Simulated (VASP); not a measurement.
# CuCl2 in VASP: single point with PBE

Aim: the single point of CuCl2 with PBE.

Everything below comes from runs of VASP 6.6.1. Logs are shortened: lines on timing, memory, paths and dates and some standing lists are left out, and cuts for length are marked.

## 1. The cell of the first run

The cell holds a sheet with vacuum, 3 atoms: a = 4.525 Å, b = 4.525 Å, c = 23.800 Å, α = 90.00°, β = 90.00°, γ = 90.00°.

## 2. Single point, PBE

Input file POSCAR:

```
CuCl2
1.0
    4.5245466695      0.0000000000      0.0000000000
    0.0000000000      4.5245466695      0.0000000000
    0.0000000000      0.0000000000     23.8000000000
Cu Cl
1 2
Direct
    0.0000000000      0.0000000000      0.2941176471
    0.0000000000      0.5000000000      0.2941176471
    0.5000000000      0.0000000000      0.2941176471
```

Input file INCAR.step1:

```
  PREC = Accurate
  ENCUT = 520
  EDIFF = 1E-6
  ISMEAR = 0
  SIGMA = 0.1
  LREAL = False
  LASPH = True
  NELM = 120
  ALGO = Normal
  ISIF = 2
  LWAVE = False
  LCHARG = True
  LMAXMIX = 4
  LDIPOL = True
  IDIPOL = 3
  DIPOL = 0.5 0.5 0.294
  GGA = PE
  NBANDS = 20
  GGA_COMPAT = False
  NEDOS = 2001
  LORBIT = 11
  NELMDL = -8
```

Input file KPOINTS.step1:

```
Automatic mesh
0
Gamma
  10 10 1
```

Input file INCAR.step2:

```
  PREC = Accurate
  ENCUT = 520
  EDIFF = 1E-6
  ISMEAR = -5
  SIGMA = 0.1
  LREAL = False
  LASPH = True
  NELM = 120
  ALGO = Normal
  ISIF = 2
  LWAVE = False
  LCHARG = False
  LMAXMIX = 4
  LDIPOL = True
  IDIPOL = 3
  DIPOL = 0.5 0.5 0.294
  GGA = PE
  LORBIT = 11
  NEDOS = 1001
  ICHARG = 11
  GGA_COMPAT = False
  NELMDL = -8
```

Input file KPOINTS.step2:

```
Automatic mesh
0
Gamma
  15 15 1
```

Potentials or basis: VASP PAW PBE potentials, release 64 (Cu, Cl).

Command:

```
$ cat potpaw_PBE.64/Cu/POTCAR potpaw_PBE.64/Cl/POTCAR > POTCAR
$ cp INCAR.step1 INCAR
$ cp KPOINTS.step1 KPOINTS
$ mpirun -np 1 vasp_std > vasp.out
$ cp INCAR.step2 INCAR
$ cp KPOINTS.step2 KPOINTS
$ mpirun -np 1 vasp_std > vasp.out
```

OUTCAR:

```text
PREC = Accurate
   ENCUT = 520
   EDIFF = 1E-6
   ISMEAR = -5
   LREAL = False
   LASPH = True
   NELM = 120
   ISIF = 2
   GGA = PE
   LORBIT = 11
   ICHARG = 11
   NELMDL = -8

 ion  position               nearest neighbor table
   1  0.000  0.000  0.294-   2 2.26   3 2.26   2 2.26   3 2.26
   2  0.000  0.500  0.294-   1 2.26   1 2.26
   3  0.500  0.000  0.294-   1 2.26   1 2.26

  LATTYP: Found a simple tetragonal cell.
 ALAT       =     4.5245466695
 C/A-ratio  =     5.2601954933

  Lattice vectors:

 A1 = (   4.5245466695,   0.0000000000,   0.0000000000)
 A2 = (   0.0000000000,   4.5245466695,   0.0000000000)
 A3 = (   0.0000000000,   0.0000000000,  23.8000000000)

Analysis of symmetry for initial positions (statically):
=====================================================================
 Subroutine PRICEL returns:
 Original cell was already a primitive cell.

 Routine SETGRP: Setting up the symmetry group for a
 simple tetragonal supercell.

 Subroutine GETGRP returns: Found 16 space group operations
 (whereof  8 operations were pure point group operations)
 out of a pool of 16 trial point group operations.

The static configuration has the point symmetry C_4v.
 The point group associated with its full space group is D_4h.

Analysis of symmetry for dynamics (positions and initial velocities):
=====================================================================
 Subroutine PRICEL returns:
 Original cell was already a primitive cell.

 Routine SETGRP: Setting up the symmetry group for a
 simple tetragonal supercell.

 Subroutine GETGRP returns: Found 16 space group operations
 (whereof  8 operations were pure point group operations)
 out of a pool of 16 trial point group operations.

The dynamic configuration has the point symmetry C_4v.
 The point group associated with its full space group is D_4h.

 Subroutine INISYM returns: Found 16 space group operations
 (whereof  8 operations are pure point group operations),
 and found     1 'primitive' translations

----------------------------------------------------------------------------------------

                                     Primitive cell

  volume of cell :     487.2222

  direct lattice vectors                    reciprocal lattice vectors
     4.524546670  0.000000000  0.000000000     0.221016617  0.000000000  0.000000000
     0.000000000  4.524546670  0.000000000     0.000000000  0.221016617  0.000000000
     0.000000000  0.000000000 23.800000000     0.000000000  0.000000000  0.042016807

  length of vectors
     4.524546670  4.524546670 23.800000000     0.221016617  0.221016617  0.042016807

  position of ions in fractional coordinates (direct lattice)
     0.000000000  0.000000000  0.294117647
     0.000000000  0.500000000  0.294117647
     0.500000000  0.000000000  0.294117647

  ion indices of the primitive-cell ions
   primitive index   ion index
                 1           1
                 2           2
                 3           3

----------------------------------------------------------------------------------------

 KPOINTS: Automatic mesh

Automatic generation of k-mesh.
 Grid dimensions read from file:
 generate k-points for:   15   15    1

 Generating k-lattice:

  Cartesian coordinates                     Fractional coordinates (reciprocal lattice)
     0.014734441  0.000000000  0.000000000     0.066666667  0.000000000  0.000000000
     0.000000000  0.014734441  0.000000000     0.000000000  0.066666667  0.000000000
     0.000000000  0.000000000  0.042016807     0.000000000  0.000000000  1.000000000

  Length of vectors
     0.014734441  0.014734441  0.042016807

  Shift w.r.t. Gamma in fractional coordinates (k-lattice)
     0.000000000  0.000000000  0.000000000

 TETIRR: Found    321 inequivalent tetrahedra from     1350

 Subroutine IBZKPT returns following result:
 ===========================================

 Found     36 irreducible k-points:

 Following reciprocal coordinates:
            Coordinates               Weight
  0.000000  0.000000  0.000000      1.000000
  0.066667  0.000000  0.000000      4.000000
  0.133333  0.000000  0.000000      4.000000
  0.200000  0.000000  0.000000      4.000000
  0.266667  0.000000  0.000000      4.000000
  0.333333  0.000000  0.000000      4.000000
[... 16 lines left out ...]
  0.266667  0.200000  0.000000      8.000000
  0.333333  0.200000  0.000000      8.000000
 [... further k-points ...]
   k-points           NKPTS =     36   k-points in BZ     NKDIM =     36   number of bands    NBANDS=     16
   number of dos      NEDOS =   1001   number of ions     NIONS =      3
   total plane-waves  NPLWV = 233280
   dimension x,y,z NGX =    36 NGY =   36 NGZ =  180
   dimension x,y,z NGXF=    72 NGYF=   72 NGZF=  360
   ions per type =               1   2
   NGX,Y,Z   is equivalent  to a cutoff of  13.23, 13.23, 12.57 a.u.
   NGXF,Y,Z  is equivalent  to a cutoff of  26.46, 26.46, 25.15 a.u.
 SYSTEM =  unknown system
   PREC   = accura    normal or accurate (medium, high low for compatibility)
   ISTART =      0    job   : 0-new  1-cont  2-samecut
   ICHARG =     11    charge: 1-file 2-atom 10-const
   ISPIN  =      1    spin polarized calculation?
   LNONCOLLINEAR =      F non collinear calculations
   LSORBIT =      F    spin-orbit coupling
   LASPH  =      T    aspherical Exc in radial PAW
   ENCUT  =  520.0 eV  38.22 Ry    6.18 a.u.   8.41  8.41 44.25*2*pi/ulx,y,z
   NELM   =    120;   NELMIN=  2; NELMDL= -8     # of ELM steps
   EDIFF  = 0.1E-05   stopping-criterion for ELM
   LREAL  =      F    real-space projection
   EDIFFG = 0.1E-04   stopping-criterion for IOM
   NSW    =      0    number of steps for IOM
   IBRION =     -1    ionic relax: 0-MD 1-quasi-New 2-CG
   NFREE  =      0    steps in history (QN), initial steepest desc. (CG)
   ISIF   =      2    stress and relaxation
   ISYM   =      2    0-nonsym 1-usesym 2-fastsym
   POTIM  = 0.5000    time-step for ionic-motion
   TEBEG  =    0.0;   TEEND  =   0.0 temperature during run
   PSTRESS=    0.0 pullay stress
   NELECT =      25.0000    total number of electrons
   NUPDOWN=      -1.0000    fix difference up-down
   EMIN   =  10.00;   EMAX   =-10.00  energy-range for DOS
   EFERMI =   0.00;   METHOD = LEGACY
   ISMEAR =    -5;   SIGMA  =   0.10  broadening in eV -4-tet -1-fermi 0-gaus
   EFERMI_NEDOS =   21; number of points for ismear=-14 and -15
   IALGO  =     38    algorithm
   IMIX   =      4    mixing-type and parameters
     AMIX     =   0.40;   BMIX     =  1.00
     AMIX_MAG =   1.60;   BMIX_MAG =  1.00
  volume/ion in A,a.u.               =     162.41      1095.98
  Fermi-wavevector in a.u.,A,eV,Ry     =   0.608339  1.149594  5.035198  0.370077
  Thomas-Fermi vector in A             =   1.663132
   LORBIT       =     11    0 simple, 1 ext, 2 COOP (PROOUT), +10 PAW based schemes
   GGA     = PE    functional components
   LHFCALC =     F    Hartree Fock is set to
   AEXX    =    0.0000 exact exchange contribution
   IVDW    =     0    specifies the selected vdW correction
   LEPSILON=     F    determine dielectric tensor
   LRPA    =     F    only Hartree local field effects (RPA)
 non-spin polarized calculation
 Fermi weights with tetrahedron method with Bloechl corrections
  energy-cutoff  :      520.00
  volume of cell :      487.22
 maximum number of plane-waves:     13163
 NGX is ok and might be reduce to    36

 number of electron      25.0000005 magnetization

 dipolmoment           0.000000      0.000000     -0.000208 electrons x Angstroem

 Free energy of the ion-electron system (eV)
  ---------------------------------------------------
  ext. energy  EPLUGINS =         0.00000000
  ---------------------------------------------------
  free energy    TOTEN  =        -8.35353694 eV

  energy without entropy =       -8.35353694  energy(sigma->0) =       -8.35353694

 E-fermi :  -5.6764     XC(G=0):  -1.6041

 val. band max:       -5.6825041152   @ k =   0.4000   0.4000   0.0000
 cond. band min:      -5.5953327594   @ k =   0.4667   0.4000   0.0000
 fundamental gap:      0.0871713558
 Fermi energy:        -5.6764037713

 k-point     1 :       0.0000    0.0000    0.0000
  band No.  band energies     occupation
      1     -20.2938      2.00000
      2     -19.1842      2.00000
      3      -9.4748      2.00000
      4      -9.4748      2.00000
      5      -8.0255      2.00000
      6      -7.7917      2.00000
[... 8 lines left out ...]
     15       0.4263      0.00000
     16       0.6686      0.00000

 k-point     2 :       0.0667    0.0000    0.0000
  band No.  band energies     occupation
      1     -20.2804      2.00000
      2     -19.1937      2.00000
      3      -9.5503      2.00000
      4      -9.4629      2.00000
      5      -8.0362      2.00000
      6      -7.8176      2.00000
[... 8 lines left out ...]
     15       0.4628      0.00000
     16       0.6879      0.00000

 k-point     3 :       0.1333    0.0000    0.0000
  band No.  band energies     occupation
      1     -20.2409      2.00000
      2     -19.2220      2.00000
      3      -9.7437      2.00000
      4      -9.4275      2.00000
      5      -8.0661      2.00000
      6      -7.8907      2.00000
[... 8 lines left out ...]
     15       0.5723      0.00000
     16       0.7414      0.00000

 k-point     4 :       0.2000    0.0000    0.0000
  band No.  band energies     occupation
      1     -20.1775      2.00000
      2     -19.2689      2.00000
      3      -9.9902      2.00000
      4      -9.3701      2.00000
      5      -8.1090      2.00000
      6      -8.0001      2.00000
[... 8 lines left out ...]
     15       0.7547      0.00000
     16       0.8127      0.00000

 k-point     5 :       0.2667    0.0000    0.0000
  band No.  band energies     occupation
      1     -20.0937      2.00000
      2     -19.3338      2.00000
      3     -10.2360      2.00000
      4      -9.2937      2.00000
      5      -8.1564      2.00000
      6      -8.1320      2.00000
[... 8 lines left out ...]
     15       0.8691      0.00000
     16       1.0120      0.00000

 k-point     6 :       0.3333    0.0000    0.0000
  band No.  band energies     occupation
      1     -19.9948      2.00000
      2     -19.4147      2.00000
      3     -10.4449      2.00000
      4      -9.2039      2.00000
      5      -8.2713      2.00000
      6      -8.1997      2.00000
[... 8 lines left out ...]
     15       0.8752      0.00000
     16       1.3463      0.00000
[... 267 lines left out ...]
 k-point    21 :       0.4667    0.1333    0.0000
  band No.  band energies     occupation
      1     -19.7633      2.00000
      2     -19.5889      2.00000
      3     -10.7854      2.00000
      4      -9.4240      2.00000
      5      -8.7584      2.00000
      6      -8.2441      2.00000
[... 8 lines left out ...]
     15       0.8338      0.00000
     16       2.1490      0.00000

 k-point    22 :       0.2000    0.2000    0.0000
  band No.  band energies     occupation
      1     -20.0717      2.00000
      2     -19.3285      2.00000
      3     -10.2539      2.00000
      4      -9.6734      2.00000
      5      -8.4340      2.00000
      6      -8.1344      2.00000
[... 8 lines left out ...]
     15       0.8073      0.00000
     16       1.0803      0.00000

 k-point    23 :       0.2667    0.2000    0.0000
  band No.  band energies     occupation
      1     -19.9964      2.00000
      2     -19.3759      2.00000
      3     -10.4818      2.00000
      4      -9.7005      2.00000
      5      -8.6255      2.00000
      6      -8.1602      2.00000
[... 8 lines left out ...]
     15       0.7275      0.00000
     16       1.3357      0.00000

 k-point    24 :       0.3333    0.2000    0.0000
  band No.  band energies     occupation
      1     -19.9083      2.00000
      2     -19.4371      2.00000
      3     -10.6961      2.00000
      4      -9.6947      2.00000
      5      -8.7886      2.00000
      6      -8.1924      2.00000
[... 8 lines left out ...]
     15       0.6024      0.00000
     16       1.6663      0.00000

 [... further k-points ...]

------------------------ aborting loop because EDIFF is reached ----------------------------------------

 vacuum level on the upper side and lower side of the slab       (xc-potential included)        -0.007        -0.005

  FORCE on cell =-STRESS in cart. coord.  units (eV):
  Direction    XX          YY          ZZ          XY          YZ          ZX
  --------------------------------------------------------------------------------------
  -------------------------------------------------------------------------------------
  Total        1.6128799      1.6128799      1.5985345      0.0000000      0.0000000      0.0000000
  in kB        5.3037800      5.3037800      5.2566067      0.0000000      0.0000000      0.0000000
  external PRESSURE =       5.2880555 kB  Pullay stress =       0.0000000 kB

 VOLUME and BASIS-vectors are now :
 -----------------------------------------------------------------------------
  energy-cutoff  :      520.00
  volume of cell :      487.22
      direct lattice vectors                 reciprocal lattice vectors
     4.524546670  0.000000000  0.000000000     0.221016617  0.000000000  0.000000000
     0.000000000  4.524546670  0.000000000     0.000000000  0.221016617  0.000000000
     0.000000000  0.000000000 23.800000000     0.000000000  0.000000000  0.042016807

 POSITION                                       TOTAL-FORCE (eV/Angst)
 -----------------------------------------------------------------------------------
      0.00000      0.00000      7.00000         0.000000      0.000000      0.000000
      0.00000      2.26227      7.00000         0.000000      0.000000     -0.000000
      2.26227      0.00000      7.00000         0.000000      0.000000     -0.000000
 -----------------------------------------------------------------------------------
    total drift:                               -0.000000     -0.000000     -0.044616

  FREE ENERGIE OF THE ION-ELECTRON SYSTEM (eV)
  ---------------------------------------------------
  free  energy   TOTEN  =        -8.3535369369 eV

  energy  without entropy=       -8.3535369369  energy(sigma->0) =       -8.35353694

 vacuum level on the upper side and lower side of the slab         1.060         1.061

 total charge

# of ion       s       p       d       tot
------------------------------------------
    1        0.334   0.289   9.200   9.824
    2        1.600   3.482   0.000   5.082
    3        1.600   3.482   0.000   5.082
--------------------------------------------------
tot          3.535   7.254   9.200  19.989
```

Run time: 15 min. Hardware: 1 thread of Oxide Virtual Turin-like, shared host; peak memory 0.62 GiB.

Results:

```yaml
Valence_electrons_inside_the_program's_atomic_spheres: Cu 9.82; Cl 5.08
```

Levels at points of the mesh, in eV from the Fermi level:
```
           k point  band 11  band 12  band 13  band 14  band 15  band 16
(0.00, 0.00, 0.00)    -1.01    -0.69    -0.69     3.15     6.10     6.35
```

Caveat: an odd number of electrons without spin polarisation forces a metal; a magnetic or distorted state may lie lower.
